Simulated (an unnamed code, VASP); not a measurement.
## One calculation of SiGe, two programs

The input INCAR:

```
SYSTEM = SiGe
PREC = Accurate
ENCUT = 410
EDIFF = 1E-6
ISMEAR = 0
SIGMA = 0.1
LREAL = .False.
LASPH = .True.
NELM = 120
ALGO = Normal
ISIF = 2
LWAVE = .False.
LCHARG = .False.
LDIPOL = .True.
IDIPOL = 3
DIPOL = 0.5 0.5 0.366
GGA = PE
IVDW = 12
NBANDS = 26
GGA_COMPAT = .False.
NELMDL = -8
```

File KPOINTS:

```
regular mesh
0
Gamma
  9 9 1
  0 0 0
```

Contents of POSCAR:

```
SiGe
1.0
    3.9205605378      0.0000000000      0.0000000000
   -1.9602802689      3.3953050228      0.0000000000
    0.0000000000      0.0000000000     18.6764415326
Si Ge
2 2
Direct
    0.3333333333      0.6666666667      0.2724405909
    0.5000000000      1.0000000000      0.4913377913
    0.6666666667      0.3333333333      0.2409452567
    0.8333333333      0.6666666667      0.4598424572
```

Input for the unnamed code:

```yaml
crystal:
  lattice:
    - [3.9205605378, 0.0, 0.0]
    - [-1.9602802689, 3.3953050228, 0.0]
    - [0.0, 0.0, 18.6764415326]
  atoms:
    - { symbol: Si, position: [0.3333333333, 0.6666666667, 0.2724405909] }
    - { symbol: Ge, position: [0.6666666667, 0.3333333333, 0.2409452567] }
    - { symbol: Si, position: [0.5, 1.0, 0.4913377913] }
    - { symbol: Ge, position: [0.8333333333, 0.6666666667, 0.4598424572] }
basis:
  ecutwfc: 420
kpoints:
  mp_grid: { grid: [9, 9, 1] }
hamiltonian:
  xc: pbe
  dispersion: d3bj
scf:
  occupations: { method: gaussian, width: 0.1 }
output:
  forces: true
  eigenvalues: true
efield:
  axis: 3
  dipole_correction: true
  ramp_width: 0.04
```

Alike in both runs: task single point; functional PBE; dispersion D3(BJ); k mesh 9 × 9 × 1; occupations gaussian, width 0.1 eV; no spin polarisation.

```csv
,VASP,unnamed code
version,VASP 6.6.1,unnamed code
potentials or method,"VASP PAW PBE potentials, release 64 (Si, Ge_d), cutoff 410 eV","scalar-relativistic, plane waves, PAW"
valence electrons in the cell,36,36
```

The unnamed code gave:

* gap on the k mesh at the Fermi level (eV): 0.36
* least direct gap on the mesh (eV): 0.43
* rms of the force components (eV/Å): 0.066

**Question.** Estimate VASP's values.

**Answer.** gap on the k mesh at the Fermi level (eV): 0.36; least direct gap on the mesh (eV): 0.43; rms of the force components (eV/Å): 0.063.

Time and hardware:

|  | unnamed code | VASP |
| --- | --- | --- |
| wall time | 14 s | not given |
| run on | 1 thread | 1 core |
| processor | Arm Neoverse V1 | Intel Xeon Platinum 8488C (Sapphire Rapids) |
| launch command | `dft run input.yaml --threads 1 --pin off --max-ram 3072MiB --backend cpu --events-out ev --progress --plain --runs-dir out` | `mpirun -np 1 vasp_std > vasp.out` |

Each time is that of a single run on a shared host, so it is rough. A run may also have computed things that aren't shown. The unnamed code was a development build.
